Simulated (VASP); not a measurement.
A run of VASP 6.6.1:

File POSCAR:

```
ThAs
1.0
    3.9587664290      0.0000000000      0.0000000000
   -1.9793832145      3.4283922952      0.0000000000
    0.0000000000      0.0000000000      3.8316396906
Th As
1 1
Direct
    0.0000000000      0.0000000000      0.0000000000
    0.6666666667      0.3333333333      0.5000000000
```

The input INCAR.step1:

```
  ALGO = Normal
  EDIFF = 1E-7
  ENCUT = 520
  ISIF = 2
  ISMEAR = 0
  LASPH = True
  LCHARG = True
  LMAXMIX = 6
  LREAL = False
  LWAVE = False
  NBANDS = 16
  NELM = 100
  PREC = Accurate
  SIGMA = 0.05
```

KPOINTS.step1

```
k-points
0
Gamma
  10 10 8
```

Contents of INCAR.step2:

```
  ALGO = Normal
  EDIFF = 1E-7
  ENCUT = 520
  ICHARG = 11
  ISIF = 2
  ISMEAR = -5
  LASPH = True
  LCHARG = False
  LMAXMIX = 6
  LORBIT = 11
  LREAL = False
  LWAVE = False
  NEDOS = 2001
  NELM = 100
  PREC = Accurate
  SIGMA = 0.05
```

The input KPOINTS.step2:

```
k-points
0
Gamma
  15 15 12
```

Potentials or basis: VASP PAW LDA potentials, release 64 (Th, As).

The run is started by

```sh
$ cat potpaw_LDA.64/Th/POTCAR potpaw_LDA.64/As/POTCAR > POTCAR
$ cp INCAR.step1 INCAR
$ cp KPOINTS.step1 KPOINTS
$ mpirun -np 1 vasp_std > vasp.out
$ cp INCAR.step2 INCAR
$ cp KPOINTS.step2 KPOINTS
$ mpirun -np 1 vasp_std > vasp.out
```

Hardware: 1 thread of Intel(R) Xeon(R) Platinum 8259CL CPU @ 2.50GHz (Skylake/Cascade Lake), with other jobs on the host.

Problem. Estimate the wall time of this run.

Solution. It took 120 s on 1 thread of Intel(R) Xeon(R) Platinum 8259CL CPU @ 2.50GHz (Skylake/Cascade Lake), on a shared host, peak memory 0.29 GiB. Counts: k points 189.
